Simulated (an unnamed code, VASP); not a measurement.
## SiO2: VASP beside the unnamed code

```
Si O
1.0
    -4.50233    4.50233    2.63819
     4.50233   -4.50233    2.63819
     4.50233    4.50233   -2.63819
Si O
4 8
Direct
  0.67699 0.67699 0.35399
  0.32301 0.32301 0.64601
  0.32301 0.67699 0.00000
  0.67699 0.32301 0.00000
  0.50000 0.50000 0.50000
  0.00000 0.00000 0.50000
  0.50000 0.70961 0.20961
  0.70961 0.50000 0.20961
  0.29039 0.50000 0.79039
  0.50000 0.29039 0.79039
  0.00000 0.50000 0.00000
  0.50000 0.00000 0.00000
```

Alike in both runs: functional PBE; k mesh 4 × 4 × 4; occupations gaussian, width 0.1 eV; no spin polarisation.

The unnamed code relaxed the structure, and its values are those at the end. VASP's run is a single point on that final structure, the one shown.

|  | VASP | unnamed code |
| --- | --- | --- |
| version | VASP 6.6.1 | unnamed code |
| potentials or method | VASP PAW PBE potentials, release 64 (Si, O) | scalar-relativistic, plane waves, PAW |
| plane-wave cutoff (eV) | 520 | 420 |
| valence electrons in the cell | 64 | 64 |

|  | VASP | unnamed code | unnamed code less VASP |
| --- | --- | --- | --- |
| gap on the k mesh at the Fermi level (eV) | 5.36 | 5.36 | +0.002 |
| least direct gap on the mesh (eV) | 5.36 | 5.36 | +0.002 |
| pressure (GPa) | 0.1 | 0.0 | -0.03 |
| rms of the force components (eV/Å) | 0.009 | 0.001 | -0.0078 |

Cost of the runs:

|  | VASP | unnamed code |
| --- | --- | --- |
| wall time | not given | 59 s |
| run on | 1 core | 1 thread |
| processor | Intel Xeon 8259CL | Intel Xeon Platinum 8259CL (Skylake/Cascade Lake) |
| launch command | `mpirun -np 1 vasp_std > vasp.out` | `dft run input.yaml --threads 1 --pin off --max-ram 2560MiB --backend cpu --events-out ev --progress --plain --runs-dir out` |

Each run was timed once on a shared host, so it is rough. The unnamed code's time covers its whole relaxation, of 7 steps. The unnamed code was a development build.
